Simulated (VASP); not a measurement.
# TlCl (Pm-3m) in VASP: a series of runs, part 2 of 2

VASP 6.6.1. Earlier steps stand in the parts before.

## (3) Elastic constants, PBEsol

Contents of INCAR:

```
PREC = Accurate
ENCUT = 500
EDIFF = 1E-8
ISMEAR = 0
SIGMA = 0.01
LREAL = F
LASPH = T
NELM = 120
ALGO = Normal
ISIF = 3
LWAVE = F
LCHARG = F
GGA = PS
IBRION = 6
NFREE = 2
POTIM = 0.015
NSW = 1
GGA_COMPAT = F
```

Contents of KPOINTS:

```
Automatic mesh
0
Gamma
  6 6 6
```

Contents of POSCAR:

```
TlCl
1.0
    3.5278238583      0.0000000000      0.0000000000
    0.0000000000      3.5278238583      0.0000000000
    0.0000000000      0.0000000000      3.5278238583
Tl Cl
1 1
Direct
    0.0000000000      0.0000000000      0.0000000000
    0.5000000000      0.5000000000      0.5000000000
```

Potentials or basis: VASP PAW PBE potentials, release 64 (Tl_d, Cl).

Command:

```
cat potpaw_PBE.64/Tl_d/POTCAR potpaw_PBE.64/Cl/POTCAR > POTCAR
mpirun -np 1 vasp_std > vasp.out
```

OUTCAR:

```text
PREC = Accurate
   ENCUT = 500
   EDIFF = 1E-8
   ISMEAR = 0
   LREAL = F
   LASPH = T
   NELM = 120
   ISIF = 3
   GGA = PS
   IBRION = 6
   NFREE = 2
   POTIM = 0.015
   NSW = 1

 ion  position               nearest neighbor table
   1  0.000  0.000  0.000-   2 3.06   2 3.06   2 3.06   2 3.06   2 3.06   2 3.06   2 3.06   2 3.06

   2  0.500  0.500  0.500-   1 3.06   1 3.06   1 3.06   1 3.06   1 3.06   1 3.06   1 3.06   1 3.06

  LATTYP: Found a simple cubic cell.
 ALAT       =     3.5278238583

  Lattice vectors:

 A1 = (   3.5278238583,   0.0000000000,   0.0000000000)
 A2 = (   0.0000000000,   3.5278238583,   0.0000000000)
 A3 = (   0.0000000000,   0.0000000000,   3.5278238583)

Analysis of symmetry for initial positions (statically):
=====================================================================
 Subroutine PRICEL returns:
 Original cell was already a primitive cell.

 Routine SETGRP: Setting up the symmetry group for a
 simple cubic supercell.

 Subroutine GETGRP returns: Found 48 space group operations
 (whereof 48 operations were pure point group operations)
 out of a pool of 48 trial point group operations.

The static configuration has the point symmetry O_h .

Analysis of symmetry for dynamics (positions and initial velocities):
=====================================================================
 Subroutine PRICEL returns:
 Original cell was already a primitive cell.

 Routine SETGRP: Setting up the symmetry group for a
 simple cubic supercell.

 Subroutine GETGRP returns: Found 48 space group operations
 (whereof 48 operations were pure point group operations)
 out of a pool of 48 trial point group operations.

The dynamic configuration has the point symmetry O_h .

 Subroutine INISYM returns: Found 48 space group operations
 (whereof 48 operations are pure point group operations),
 and found     1 'primitive' translations

----------------------------------------------------------------------------------------

                                     Primitive cell

  volume of cell :      43.9057

  direct lattice vectors                    reciprocal lattice vectors
     3.527823858  0.000000000  0.000000000     0.283460864  0.000000000  0.000000000
     0.000000000  3.527823858  0.000000000     0.000000000  0.283460864  0.000000000
     0.000000000  0.000000000  3.527823858     0.000000000  0.000000000  0.283460864

  length of vectors
     3.527823858  3.527823858  3.527823858     0.283460864  0.283460864  0.283460864

  position of ions in fractional coordinates (direct lattice)
     0.000000000  0.000000000  0.000000000
     0.500000000  0.500000000  0.500000000

  ion indices of the primitive-cell ions
[... 303 lines left out ...]

 Free energy of the ion-electron system (eV)
  ---------------------------------------------------
  ext. energy  EPLUGINS =         0.00000000
  ---------------------------------------------------
  free energy    TOTEN  =        -6.22171399 eV

  energy without entropy =       -6.22171399  energy(sigma->0) =       -6.22171399

 E-fermi :   6.0114     XC(G=0): -10.6323

 val. band max:        5.9457382671   @ k =   0.0000   0.5000   0.0000
 cond. band min:       7.0609566444   @ k =   0.5000   0.5000   0.5000
 fundamental gap:      1.1152183773
 Fermi energy:         6.0113899047

 k-point     1 :       0.0000    0.0000    0.0000
  band No.  band energies     occupation
      1      -9.8065      2.00000
      2      -4.8658      2.00000
      3      -4.8658      2.00000
      4      -4.3676      2.00000
      5      -4.3676      2.00000
      6      -4.3675      2.00000
      7       0.5568      2.00000
      8       2.9755      2.00000
      9       2.9755      2.00000
     10       2.9761      2.00000
     11      12.7314      0.00000
     12      12.7347      0.00000
     13      14.5954      0.00000
     14      14.5954      0.00000
[... 377 lines left out ...]
      1      -9.5687      2.00000
      2      -4.8142      2.00000
      3      -4.7292      2.00000
      4      -4.4564      2.00000
      5      -4.4227      2.00000
      6      -4.4009      2.00000
      7      -0.3104      2.00000
      8       2.3872      2.00000
      9       3.2979      2.00000
     10       4.4899      2.00000
     11      11.0501      0.00000
     12      12.0803      0.00000
     13      13.6290      0.00000
     14      13.8376      0.00000

 [... further k-points ...]

------------------------ aborting loop because EDIFF is reached ----------------------------------------

  FORCE on cell =-STRESS in cart. coord.  units (eV):
  Direction    XX          YY          ZZ          XY          YZ          ZX
  --------------------------------------------------------------------------------------
  -------------------------------------------------------------------------------------
  Total        2.7147234      2.7154499      2.7154499     -0.0000000      0.0000000     -0.0000000
  in kB       99.0639174     99.0904262     99.0904262     -0.0000000      0.0000000     -0.0000000
  external PRESSURE =      99.0815900 kB  Pullay stress =       0.0000000 kB
[... 17 lines left out ...]
  FREE ENERGIE OF THE ION-ELECTRON SYSTEM (eV)
  ---------------------------------------------------
  free  energy   TOTEN  =        -6.2217139893 eV

  energy  without entropy=       -6.2217139893  energy(sigma->0) =       -6.22171399

 INTERNAL STRAIN TENSORS FROM STRAINED CELLS
 ============================================

 INTERNAL STRAIN TENSOR FOR ION    1 for displacements in x,y,z  (eV/Angst):
          X           Y           Z          XY          YZ          ZX
  --------------------------------------------------------------------------------
  x     0.00000     0.00000     0.00000     0.00000     0.00000    -0.00000
  y     0.00000     0.00000     0.00000     0.00000     0.00000     0.00000
  z     0.00000     0.00000     0.00000     0.00000     0.00000     0.00000

 INTERNAL STRAIN TENSORS FROM DISPLACED ATOMS
 ============================================

 INTERNAL STRAIN TENSOR FOR ION    1 for displacements in x,y,z  (eV/Angst):
          X           Y           Z          XY          YZ          ZX
  --------------------------------------------------------------------------------
  x     0.00000     0.00000     0.00000     0.00000     0.00000     0.00000
  y     0.00000     0.00000     0.00000     0.00000     0.00000     0.00000
  z     0.00000     0.00000     0.00000     0.00000     0.00000     0.00000

 INTERNAL STRAIN TENSOR FOR ION    2 for displacements in x,y,z  (eV/Angst):
          X           Y           Z          XY          YZ          ZX
  --------------------------------------------------------------------------------
  x     0.00000     0.00000     0.00000     0.00000     0.00000     0.00000
  y     0.00000     0.00000     0.00000     0.00000     0.00000     0.00000
  z     0.00000     0.00000     0.00000     0.00000     0.00000     0.00000

 Eigenvectors and eigenvalues of the dynamical matrix
 ----------------------------------------------------

   1 f  =    3.712010 THz    23.323250 2PiTHz  123.819342 cm-1    15.351635 meV
             X         Y         Z           dx          dy          dz
      0.000000  0.000000  0.000000    -0.000000   -0.000000   -0.384375
      1.763912  1.763912  1.763912     0.000000   -0.000000    0.923177
[... 21 lines left out ...]
   6 f/i=    0.000417 THz     0.002619 2PiTHz    0.013904 cm-1     0.001724 meV
             X         Y         Z           dx          dy          dz
      0.000000  0.000000  0.000000    -0.101128    0.372094   -0.838794
      1.763912  1.763912  1.763912    -0.042106    0.154926   -0.349241

--------------------------------------------------------------------------------------------------------

 ELASTIC MODULI CONTR FROM IONIC RELAXATION (kBar)
 Direction    XX          YY          ZZ          XY          YZ          ZX
 --------------------------------------------------------------------------------
 XX           0.0000      0.0000      0.0000      0.0000      0.0000      0.0000
 YY           0.0000      0.0000      0.0000      0.0000      0.0000      0.0000
 ZZ           0.0000      0.0000      0.0000      0.0000      0.0000      0.0000
 XY           0.0000      0.0000      0.0000      0.0000      0.0000      0.0000
 YZ           0.0000      0.0000      0.0000      0.0000      0.0000      0.0000
 ZX           0.0000      0.0000      0.0000      0.0000      0.0000      0.0000
 --------------------------------------------------------------------------------

 TOTAL ELASTIC MODULI (kBar)
 Direction    XX          YY          ZZ          XY          YZ          ZX
 --------------------------------------------------------------------------------
 XX         831.1594    569.5272    569.5272      0.0000      0.0000      0.0000
 YY         569.5272    831.1594    569.5272      0.0000     -0.0000      0.0000
 ZZ         569.5272    569.5272    831.1594     -0.0000      0.0000     -0.0000
 XY           0.0000      0.0000     -0.0000    357.1126      0.0000      0.0000
 YZ           0.0000     -0.0000      0.0000      0.0000    357.1126      0.0000
 ZX           0.0000      0.0000     -0.0000      0.0000      0.0000    357.1126
 --------------------------------------------------------------------------------
```

OSZICAR:

```text
N       E                     dE             d eps       ncg     rms          rms(c)
DAV:   1     0.955799658864E+02    0.95580E+02   -0.10480E+04   576   0.127E+03
DAV:   2    -0.335898746635E+01   -0.98939E+02   -0.96863E+02   692   0.259E+02
DAV:   3    -0.640575718365E+01   -0.30468E+01   -0.30436E+01   620   0.431E+01
[... 197 lines left out ...]
DAV:  12    -0.622171395690E+01    0.32815E-06   -0.75837E-06  1186   0.146E-02    0.617E-03
DAV:  13    -0.622171398608E+01   -0.29185E-07   -0.27368E-07  1258   0.311E-03    0.522E-03
DAV:  14    -0.622171402875E+01   -0.42662E-07   -0.23103E-08  1116   0.106E-03    0.574E-03
DAV:  15    -0.622171399282E+01    0.35922E-07   -0.90235E-08  1164   0.168E-03    0.170E-03
DAV:  16    -0.622171398929E+01    0.35386E-08   -0.15351E-08  1088   0.682E-04
  17 F= -.62217140E+01 E0= -.62217140E+01  d E =-.122273E-22
```

It took 2.4 min on 1 thread of Intel Xeon 6975P-C (Granite Rapids), shared host; peak memory 0.22 GiB.

Results:

```yaml
Elastic_constants_C11_C12_C44: 93, 67, 36 GPa
Voigt_bulk_modulus: 76 GPa
Highest_phonon_frequency_at_Γ_LO-TO_splitting_left_out: 124 cm⁻¹
```

Phonon frequencies in cm⁻¹ (negative: imaginary):
```
              q point        frequencies
(0.000, 0.000, 0.000)  0 0 0 124 124 124
```

Elastic tensor in Voigt notation (GPa, in the Cartesian axes of the cell as first typed):
```
93 67 67  0  0  0
67 93 67  0  0  0
67 67 93  0  0  0
 0  0  0 36  0  0
 0  0  0  0 36  0
 0  0  0  0  0 36
```

Clamped-ion elastic tensor (GPa):
```
93 67 67  0  0  0
67 93 67  0  0  0
67 67 93  0  0  0
 0  0  0 36  0  0
 0  0  0  0 36  0
 0  0  0  0  0 36
```

Pressure term: the cell is under a pressure of 9.9 GPa, the mean of the first three numbers on OUTCAR's first "in kB" line. That line isn't among those quoted here. VASP's IBRION = 6 tables leave the pressure out of the nine constants of the upper-left block (C11, C12, …, C33). This is a convention, and it matters only for a stressed cell: the moduli and the test of stability need the slopes of stress against strain, which include it. So 9.9 GPa was added to those nine, and the others, such as C44, are unchanged. That makes C11 93 GPa in place of 83, and the Voigt bulk modulus 76 GPa in place of 66. The table in the OUTCAR excerpt is as VASP printed it.

Caveat: the cell is under stress, which shifts elastic constants; the PAW data sets were made with another functional, which shifts forces and pressure a little; spin-orbit coupling is left out, which moves the levels of the heavy elements.

## (4) Elastic constants, PBEsol

This run uses another cell than the first one, of 26.77 Å³/atom, 1.220 times its volume.

Contents of INCAR:

```
ALGO = Normal ; EDIFF = 1E-8
ENCUT = 500 ; GGA = PS
GGA_COMPAT = F ; IBRION = 6
ISIF = 3 ; ISMEAR = 0
LASPH = T ; LCHARG = F
LREAL = F ; LWAVE = F
NELM = 120 ; NFREE = 2
NSW = 1 ; POTIM = 0.015
PREC = Accurate ; SIGMA = 0.01
```

Contents of KPOINTS:

```
k-points
0
Gamma
  6 6 6
```

Contents of POSCAR:

```
TlCl
1.0
    3.7692256957      0.0000000000      0.0000000000
    0.0000000000      3.7692256957      0.0000000000
    0.0000000000      0.0000000000      3.7692256957
Tl Cl
1 1
Direct
    0.0000000000      0.0000000000      0.0000000000
    0.5000000000      0.5000000000      0.5000000000
```

Potentials or basis: VASP PAW PBE potentials, release 64 (Tl_d, Cl).

Command:

```
cat potpaw_PBE.64/Tl_d/POTCAR potpaw_PBE.64/Cl/POTCAR > POTCAR
mpirun -np 1 vasp_std > vasp.out
```

OUTCAR:

```text
EDIFF = 1E-8
   ENCUT = 500
   GGA = PS
   IBRION = 6
   ISIF = 3
   ISMEAR = 0
   LASPH = T
   LREAL = F
   NELM = 120
   NFREE = 2
   NSW = 1
   POTIM = 0.015
   PREC = Accurate

 ion  position               nearest neighbor table
   1  0.000  0.000  0.000-   2 3.26   2 3.26   2 3.26   2 3.26   2 3.26   2 3.26   2 3.26   2 3.26

   2  0.500  0.500  0.500-   1 3.26   1 3.26   1 3.26   1 3.26   1 3.26   1 3.26   1 3.26   1 3.26

  LATTYP: Found a simple cubic cell.
 ALAT       =     3.7692256957

  Lattice vectors:

 A1 = (   3.7692256957,   0.0000000000,   0.0000000000)
 A2 = (   0.0000000000,   3.7692256957,   0.0000000000)
 A3 = (   0.0000000000,   0.0000000000,   3.7692256957)

Analysis of symmetry for initial positions (statically):
=====================================================================
 Subroutine PRICEL returns:
 Original cell was already a primitive cell.

 Routine SETGRP: Setting up the symmetry group for a
 simple cubic supercell.

 Subroutine GETGRP returns: Found 48 space group operations
 (whereof 48 operations were pure point group operations)
 out of a pool of 48 trial point group operations.

The static configuration has the point symmetry O_h .

[... 772 lines left out ...]
  Total       -0.0199978     -0.0199746     -0.0199746      0.0000000      0.0000000      0.0000000
  in kB       -0.5983237     -0.5976304     -0.5976304      0.0000000      0.0000000      0.0000000
  external PRESSURE =      -0.5978615 kB  Pullay stress =       0.0000000 kB
[... 17 lines left out ...]
  FREE ENERGIE OF THE ION-ELECTRON SYSTEM (eV)
  ---------------------------------------------------
  free  energy   TOTEN  =        -6.4687324815 eV

  energy  without entropy=       -6.4687324815  energy(sigma->0) =       -6.46873248

 INTERNAL STRAIN TENSORS FROM STRAINED CELLS
 ============================================

 INTERNAL STRAIN TENSOR FOR ION    1 for displacements in x,y,z  (eV/Angst):
          X           Y           Z          XY          YZ          ZX
  --------------------------------------------------------------------------------
  x     0.00000     0.00000     0.00000     0.00000     0.00000     0.00000
  y     0.00000     0.00000     0.00000     0.00000     0.00000     0.00000
  z     0.00000     0.00000     0.00000     0.00000     0.00000     0.00000

 INTERNAL STRAIN TENSORS FROM DISPLACED ATOMS
 ============================================

 INTERNAL STRAIN TENSOR FOR ION    1 for displacements in x,y,z  (eV/Angst):
          X           Y           Z          XY          YZ          ZX
  --------------------------------------------------------------------------------
  x     0.00000     0.00000     0.00000     0.00000     0.00000     0.00000
  y     0.00000     0.00000     0.00000     0.00000     0.00000     0.00000
  z     0.00000     0.00000     0.00000     0.00000     0.00000     0.00000

 INTERNAL STRAIN TENSOR FOR ION    2 for displacements in x,y,z  (eV/Angst):
          X           Y           Z          XY          YZ          ZX
  --------------------------------------------------------------------------------
  x     0.00000     0.00000     0.00000     0.00000     0.00000     0.00000
  y     0.00000     0.00000     0.00000     0.00000     0.00000     0.00000
  z     0.00000     0.00000     0.00000     0.00000     0.00000     0.00000

 Eigenvectors and eigenvalues of the dynamical matrix
 ----------------------------------------------------

   1 f  =    1.536606 THz     9.654782 2PiTHz   51.255667 cm-1     6.354890 meV
             X         Y         Z           dx          dy          dz
      0.000000  0.000000  0.000000     0.387910   -0.000000   -0.000000
      1.884613  1.884613  1.884613    -0.921697    0.000000   -0.000000
[... 21 lines left out ...]
   6 f/i=    0.005717 THz     0.035922 2PiTHz    0.190705 cm-1     0.023644 meV
             X         Y         Z           dx          dy          dz
      0.000000  0.000000  0.000000    -0.039782   -0.477550    0.787330
      1.884613  1.884613  1.884613    -0.016743   -0.200984    0.331360

--------------------------------------------------------------------------------------------------------

 ELASTIC MODULI CONTR FROM IONIC RELAXATION (kBar)
 Direction    XX          YY          ZZ          XY          YZ          ZX
 --------------------------------------------------------------------------------
 XX           0.0000      0.0000      0.0000      0.0000      0.0000      0.0000
 YY           0.0000      0.0000      0.0000      0.0000      0.0000      0.0000
 ZZ           0.0000      0.0000      0.0000      0.0000      0.0000      0.0000
 XY           0.0000      0.0000      0.0000      0.0000      0.0000      0.0000
 YZ           0.0000      0.0000      0.0000      0.0000      0.0000      0.0000
 ZX           0.0000      0.0000      0.0000      0.0000      0.0000      0.0000
 --------------------------------------------------------------------------------

 TOTAL ELASTIC MODULI (kBar)
 Direction    XX          YY          ZZ          XY          YZ          ZX
 --------------------------------------------------------------------------------
 XX         478.5730    212.1198    212.1198      0.0000      0.0000     -0.0000
 YY         212.1198    478.5730    212.1198     -0.0000     -0.0000     -0.0000
 ZZ         212.1198    212.1198    478.5730      0.0000      0.0000      0.0000
 XY           0.0000     -0.0000      0.0000    107.6474      0.0000      0.0000
 YZ           0.0000     -0.0000      0.0000      0.0000    107.6474      0.0000
 ZX          -0.0000     -0.0000      0.0000      0.0000      0.0000    107.6474
 --------------------------------------------------------------------------------
```

OSZICAR:

```text
N       E                     dE             d eps       ncg     rms          rms(c)
DAV:   1     0.983160449073E+02    0.98316E+02   -0.10216E+04   592   0.125E+03
DAV:   2    -0.267032780983E+01   -0.10099E+03   -0.97971E+02   722   0.252E+02
DAV:   3    -0.674257879092E+01   -0.40723E+01   -0.40659E+01   626   0.463E+01
[... 205 lines left out ...]
DAV:   9    -0.646873266677E+01    0.38353E-06   -0.34539E-07  1150   0.336E-03    0.183E-02
DAV:  10    -0.646873252678E+01    0.13999E-06   -0.25867E-07  1174   0.262E-03    0.107E-02
DAV:  11    -0.646873250798E+01    0.18799E-07   -0.13835E-08   976   0.656E-04    0.871E-03
DAV:  12    -0.646873248894E+01    0.19040E-07   -0.15635E-08   924   0.726E-04    0.576E-03
DAV:  13    -0.646873248147E+01    0.74692E-08   -0.16946E-08   906   0.732E-04
  17 F= -.64687325E+01 E0= -.64687325E+01  d E =-.142214E-70
```

Run time: 2.6 min. Hardware: 1 thread of Intel Xeon 6975P-C (Granite Rapids), shared host; peak memory 0.24 GiB.

Results:

| Quantity | Value |
| --- | --- |
| Elastic constants C11, C12, C44 | 48, 21, 11 GPa |
| Voigt bulk modulus | 30 GPa |
| Highest phonon frequency at Γ, LO-TO splitting left out | 51 cm⁻¹ |

Phonon frequencies in cm⁻¹ (negative: imaginary):
| q point | frequencies |
| --- | --- |
| (0.000, 0.000, 0.000) | 0 0 0 51 51 51 |

Elastic tensor in Voigt notation (GPa, in the Cartesian axes of the cell as first typed):
```
48 21 21  0  0  0
21 48 21  0  0  0
21 21 48  0  0  0
 0  0  0 11  0  0
 0  0  0  0 11  0
 0  0  0  0  0 11
```

Clamped-ion elastic tensor (GPa):
```
48 21 21  0  0  0
21 48 21  0  0  0
21 21 48  0  0  0
 0  0  0 11  0  0
 0  0  0  0 11  0
 0  0  0  0  0 11
```

Caveat: the PAW data sets were made with another functional, which shifts forces and pressure a little; spin-orbit coupling is left out, which moves the levels of the heavy elements.
